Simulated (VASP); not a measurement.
# TiNi (Pm-3m) in VASP: a series of runs

The runs below take TiNi through single point, with PBEsol.

Everything below comes from runs of VASP 6.6.1. Logs are shortened: lines on timing, memory, paths and dates and some standing lists are left out, and cuts for length are marked.

## 1. The cell of the first run

It takes space group Pm-3m (No. 221, cubic). Conventional cell: a = 2.988 Å, b = 2.988 Å, c = 2.988 Å, α = 90.00°, β = 90.00°, γ = 90.00°. Ni (site symmetry m-3m) has 8 Ti at 2.59 Å and 6 Ni at 2.99 Å within 3.4 Å. Ti (site symmetry m-3m) has 8 Ni at 2.59 Å and 6 Ti at 2.99 Å within 3.4 Å.

## 2. Single point, PBEsol, collinear spin, ferromagnetic start

The input, INCAR:

```
SYSTEM = TiNi
ALGO = Normal
EDIFF = 1E-6
ENCUT = 520
GGA = PS
ISIF = 2
ISMEAR = -1
ISPIN = 2
LASPH = .TRUE.
LCHARG = .FALSE.
LMAXMIX = 4
LORBIT = 11
LREAL = .FALSE.
LWAVE = .FALSE.
MAGMOM = 1 1
NBANDS = 22
NELM = 150
PREC = Accurate
SIGMA = 0.05
```

The input, KPOINTS:

```
k-points
0
G
  9 9 9
  0 0 0
```

The input, POSCAR:

```
TiNi
1.0
    2.9880661300      0.0000000000      0.0000000000
    0.0000000000      2.9880661300      0.0000000000
    0.0000000000      0.0000000000      2.9880661300
Ni Ti
1 1
Direct
    0.0000000000      0.0000000000      0.0000000000
    0.5000000000      0.5000000000      0.5000000000
```

Potentials or basis: VASP PAW PBE potentials, release 64 (Ni, Ti_sv).

Started as:

```
cat potpaw_PBE.64/Ni/POTCAR potpaw_PBE.64/Ti_sv/POTCAR > POTCAR
mpirun -np 1 vasp_std > vasp.out
```

OUTCAR:

```text
SYSTEM = TiNi
   EDIFF = 1E-6
   ENCUT = 520
   GGA = PS
   ISIF = 2
   ISMEAR = -1
   ISPIN = 2
   LASPH = .TRUE.
   LORBIT = 11
   LREAL = .FALSE.
   NELM = 150
   PREC = Accurate

 ion  position               nearest neighbor table
   1  0.000  0.000  0.000-   2 2.59   2 2.59   2 2.59   2 2.59   2 2.59   2 2.59   2 2.59   2 2.59

   2  0.500  0.500  0.500-   1 2.59   1 2.59   1 2.59   1 2.59   1 2.59   1 2.59   1 2.59   1 2.59

  LATTYP: Found a simple cubic cell.
 ALAT       =     2.9880661300

  Lattice vectors:

 A1 = (   2.9880661300,   0.0000000000,   0.0000000000)
 A2 = (   0.0000000000,   2.9880661300,   0.0000000000)
 A3 = (   0.0000000000,   0.0000000000,   2.9880661300)

Analysis of symmetry for initial positions (statically):
=====================================================================
 Subroutine PRICEL returns:
 Original cell was already a primitive cell.

 Routine SETGRP: Setting up the symmetry group for a
 simple cubic supercell.

 Subroutine GETGRP returns: Found 48 space group operations
[... 9 lines left out ...]

 Routine SETGRP: Setting up the symmetry group for a
 simple cubic supercell.

 Subroutine GETGRP returns: Found 48 space group operations
 (whereof 48 operations were pure point group operations)
 out of a pool of 48 trial point group operations.

The dynamic configuration has the point symmetry O_h .

Analysis of structural, dynamic, and magnetic symmetry:
=====================================================================
 Subroutine PRICEL returns:
 Original cell was already a primitive cell.

 Routine SETGRP: Setting up the symmetry group for a
 simple cubic supercell.

 Subroutine GETGRP returns: Found 48 space group operations
 (whereof 48 operations were pure point group operations)
 out of a pool of 48 trial point group operations.

The overall configuration has the point symmetry O_h .

 Subroutine INISYM returns: Found 48 space group operations
[... 5 lines left out ...]
                                     Primitive cell

  volume of cell :      26.6791

  direct lattice vectors                    reciprocal lattice vectors
     2.988066130  0.000000000  0.000000000     0.334664615  0.000000000  0.000000000
     0.000000000  2.988066130  0.000000000     0.000000000  0.334664615  0.000000000
     0.000000000  0.000000000  2.988066130     0.000000000  0.000000000  0.334664615

  length of vectors
     2.988066130  2.988066130  2.988066130     0.334664615  0.334664615  0.334664615

  position of ions in fractional coordinates (direct lattice)
     0.000000000  0.000000000  0.000000000
     0.500000000  0.500000000  0.500000000

  ion indices of the primitive-cell ions
   primitive index   ion index
[... 95 lines left out ...]
  volume/ion in A,a.u.               =      13.34        90.02
  Fermi-wavevector in a.u.,A,eV,Ry     =   1.535178  2.901067 32.065840  2.356773
  Thomas-Fermi vector in A             =   2.642003
   LORBIT       =     11    0 simple, 1 ext, 2 COOP (PROOUT), +10 PAW based schemes
   GGA     = PS    functional components
   LHFCALC =     F    Hartree Fock is set to
   AEXX    =    0.0000 exact exchange contribution
   IVDW    =     0    specifies the selected vdW correction
   LEPSILON=     F    determine dielectric tensor
   LRPA    =     F    only Hartree local field effects (RPA)
 spin polarized calculation
  energy-cutoff  :      520.00
  volume of cell :       26.68
 maximum number of plane-waves:       739
 NGX is ok and might be reduce to    24
   NGX = 11   NGY = 11   NGZ = 11

 number of electron      21.9999986 magnetization       0.0016971

 Free energy of the ion-electron system (eV)
  ---------------------------------------------------
  ext. energy  EPLUGINS =         0.00000000
  ---------------------------------------------------
  free energy    TOTEN  =       -15.20285468 eV

  energy without entropy =      -15.17321697  energy(sigma->0) =      -15.18803583

 E-fermi :   9.4911     XC(G=0): -12.6632

 val. band max:        9.4743676451   @ k =   0.3333   0.1111   0.1111
 cond. band min:       9.4957120660   @ k =   0.4444   0.4444   0.1111
 fundamental gap:      0.0213444209
 Fermi energy:         9.4911041962

 spin component 1

 k-point     1 :       0.0000    0.0000    0.0000
  band No.  band energies     occupation
      1     -47.4479      1.00000
      2     -23.6426      1.00000
      3     -23.6426      1.00000
      4     -23.6426      1.00000
      5       1.6353      1.00000
      6       5.5687      1.00000
[... 589 lines left out ...]
     21      25.9912      0.00000
     22      29.1777      0.00000

 [... further k-points ...]

 spin component 2

 k-point     1 :       0.0000    0.0000    0.0000
  band No.  band energies     occupation
      1     -47.4474      1.00000
      2     -23.6422      1.00000
      3     -23.6422      1.00000
      4     -23.6422      1.00000
      5       1.6357      1.00000
      6       5.5697      1.00000
[... 589 lines left out ...]
     21      25.9916      0.00000
     22      29.1781      0.00000

 [... further k-points ...]

------------------------ aborting loop because EDIFF is reached ----------------------------------------

  FORCE on cell =-STRESS in cart. coord.  units (eV):
  Direction    XX          YY          ZZ          XY          YZ          ZX
  --------------------------------------------------------------------------------------
  -------------------------------------------------------------------------------------
  Total       -0.5746194     -0.5746194     -0.5746194      0.0000000      0.0000000     -0.0000000
  in kB      -34.5080342    -34.5080342    -34.5080342      0.0000000      0.0000000     -0.0000000
  external PRESSURE =     -34.5080342 kB  Pullay stress =       0.0000000 kB

 VOLUME and BASIS-vectors are now :
 -----------------------------------------------------------------------------
  energy-cutoff  :      520.00
  volume of cell :       26.68
      direct lattice vectors                 reciprocal lattice vectors
     2.988066130  0.000000000  0.000000000     0.334664615  0.000000000  0.000000000
     0.000000000  2.988066130  0.000000000     0.000000000  0.334664615  0.000000000
     0.000000000  0.000000000  2.988066130     0.000000000  0.000000000  0.334664615

 POSITION                                       TOTAL-FORCE (eV/Angst)
 -----------------------------------------------------------------------------------
      0.00000      0.00000      0.00000         0.000000      0.000000      0.000000
      1.49403      1.49403      1.49403         0.000000      0.000000      0.000000
 -----------------------------------------------------------------------------------
    total drift:                                0.000000      0.000000     -0.000000

  FREE ENERGIE OF THE ION-ELECTRON SYSTEM (eV)
  ---------------------------------------------------
  free  energy   TOTEN  =       -15.2028546815 eV

  energy  without entropy=      -15.1732169711  energy(sigma->0) =      -15.18803583

 total charge

# of ion       s       p       d       tot
------------------------------------------
    1        0.584   0.482   8.319   9.384
    2        2.241   6.166   1.859  10.266
--------------------------------------------------
tot          2.825   6.647  10.179  19.651

 magnetization (x)

# of ion       s       p       d       tot
------------------------------------------
    1        0.000   0.000   0.001   0.001
    2        0.000   0.000   0.001   0.001
--------------------------------------------------
tot          0.000   0.000   0.001   0.001
```

Run time: 36 s. Hardware: 1 thread of Intel Xeon Platinum 8259CL at 2.50GHz (Skylake/Cascade Lake), shared host; peak memory 0.16 GiB.

What came out:

```yaml
Free_energy: -15.2029 eV
Pressure: -3.5 GPa
Band_gap_on_the_k_mesh: zero (filled and empty bands overlap)
Net_moment: 0.00 μB per cell
Valence_electrons_inside_the_program's_atomic_spheres: Ni 9.38; Ti 10.27
```

Levels at points of the mesh, in eV from the Fermi level:
Spin up:
| k point | band 7 | band 8 | band 9 | band 10 | band 11 | band 12 | band 13 | band 14 | band 15 | band 16 |
| --- | --- | --- | --- | --- | --- | --- | --- | --- | --- | --- |
| (0.00, 0.00, 0.00) | -3.92 | -2.02 | -2.02 | -2.02 | 0.43 | 0.43 | 2.60 | 2.60 | 2.60 | 8.65 |
Spin down:
| k point | band 9 | band 10 | band 11 | band 12 | band 13 | band 14 |
| --- | --- | --- | --- | --- | --- | --- |
| (0.00, 0.00, 0.00) | -2.02 | -2.02 | 0.43 | 0.43 | 2.60 | 2.60 |

Caveat: the PAW data sets were made with another functional, which shifts forces and pressure a little.

## 3. Single point, PBEsol, collinear spin, ferromagnetic start (volume scaled by 0.98)

The input, INCAR:

```
PREC     = Accurate       # precision mode
ENCUT    = 520            # plane-wave cutoff, eV
EDIFF    = 1E-6           # SCF threshold, eV
ISMEAR   = -1             # smearing method
SIGMA    = 0.05           # smearing width, eV
LREAL    = F              # projectors in reciprocal space
LASPH    = T              # aspherical terms in the spheres
NELM     = 150            # most SCF steps
ALGO     = Fast           # electronic algorithm
ISIF     = 2              # what is computed and relaxed
LWAVE    = F              # write WAVECAR
LCHARG   = F              # write CHGCAR
ISPIN    = 2              # spin polarisation
MAGMOM   = 1 1            # initial moments
LORBIT   = 11             # projections on sites
LMAXMIX  = 4              # l up to which the mixer works
GGA      = PS             # functional
NBANDS   = 22             # bands
```

The input, KPOINTS:

```
regular mesh
0
Gamma
  9 9 9
```

The input, POSCAR:

```
TiNi
1.0
    2.9680113906      0.0000000000      0.0000000000
    0.0000000000      2.9680113906      0.0000000000
    0.0000000000      0.0000000000      2.9680113906
Ni Ti
1 1
Direct
    0.0000000000      0.0000000000      0.0000000000
    0.5000000000      0.5000000000      0.5000000000
```

Potentials or basis: VASP PAW PBE potentials, release 64 (Ni, Ti_sv).

Started as:

```
cat potpaw_PBE.64/Ni/POTCAR potpaw_PBE.64/Ti_sv/POTCAR > POTCAR
mpirun -np 1 vasp_std > vasp.out
```

OUTCAR:

```text
PREC = Accurate
   ENCUT = 520
   EDIFF = 1E-6
   ISMEAR = -1
   LREAL = F
   LASPH = T
   NELM = 150
   ISIF = 2
   ISPIN = 2
   LORBIT = 11
   GGA = PS

 ion  position               nearest neighbor table
   1  0.000  0.000  0.000-   2 2.57   2 2.57   2 2.57   2 2.57   2 2.57   2 2.57   2 2.57   2 2.57

   2  0.500  0.500  0.500-   1 2.57   1 2.57   1 2.57   1 2.57   1 2.57   1 2.57   1 2.57   1 2.57

  LATTYP: Found a simple cubic cell.
 ALAT       =     2.9680113906

[... 1419 lines left out ...]
  in kB        1.2201702      1.2201702      1.2201702      0.0000000     -0.0000000      0.0000000
  external PRESSURE =       1.2201702 kB  Pullay stress =       0.0000000 kB

 VOLUME and BASIS-vectors are now :
 -----------------------------------------------------------------------------
  energy-cutoff  :      520.00
  volume of cell :       26.15
      direct lattice vectors                 reciprocal lattice vectors
     2.968011391  0.000000000  0.000000000     0.336925931  0.000000000  0.000000000
     0.000000000  2.968011391  0.000000000     0.000000000  0.336925931  0.000000000
     0.000000000  0.000000000  2.968011391     0.000000000  0.000000000  0.336925931

 POSITION                                       TOTAL-FORCE (eV/Angst)
 -----------------------------------------------------------------------------------
      0.00000      0.00000      0.00000         0.000000      0.000000      0.000000
      1.48401      1.48401      1.48401         0.000000      0.000000      0.000000
 -----------------------------------------------------------------------------------
    total drift:                                0.000000      0.000000     -0.000000

  FREE ENERGIE OF THE ION-ELECTRON SYSTEM (eV)
  ---------------------------------------------------
  free  energy   TOTEN  =       -15.2077369020 eV

  energy  without entropy=      -15.1787791857  energy(sigma->0) =      -15.19325804

 total charge

# of ion       s       p       d       tot
------------------------------------------
    1        0.593   0.496   8.328   9.417
    2        2.246   6.173   1.877  10.295
--------------------------------------------------
tot          2.839   6.669  10.204  19.712

 magnetization (x)

# of ion       s       p       d       tot
------------------------------------------
    1       -0.000  -0.000  -0.001  -0.001
    2       -0.000  -0.000  -0.001  -0.001
--------------------------------------------------
tot         -0.000  -0.000  -0.001  -0.001
```

stdout:

```text
POSCAR found type information on POSCAR NiTi
 POSCAR found :  2 types and       2 ions
 scaLAPACK will be used
 -----------------------------------------------------------------------------
|                                                                             |
|                                                                             |
|     You enforced a specific xc type in the INCAR file but a different       |
|     I HOPE YOU KNOW WHAT YOU ARE DOING!                                     |
|                                                                             |
 -----------------------------------------------------------------------------

 LDA part: xc-table for (Slater+PW92), standard interpolation
 POSCAR, INCAR and KPOINTS ok, starting setup
 FFT: planning ... GRIDC
 FFT: planning ... GRID_SOFT
 FFT: planning ... GRID
 WAVECAR not read
 entering main loop
```

Wall time 23 s (1 thread of Intel Xeon Platinum 8488C (Sapphire Rapids), shared host); peak memory 0.17 GiB.

What came out:

- Free energy: -15.2077 eV
- Pressure: 0.1 GPa
- Band gap on the k mesh: zero (filled and empty bands overlap)
- Net moment: 0.00 μB per cell
- Valence electrons inside the program's atomic spheres: Ni 9.42; Ti 10.29

Caveat: the PAW data sets were made with another functional, which shifts forces and pressure a little.

(Part 1 of 2 ends here.)
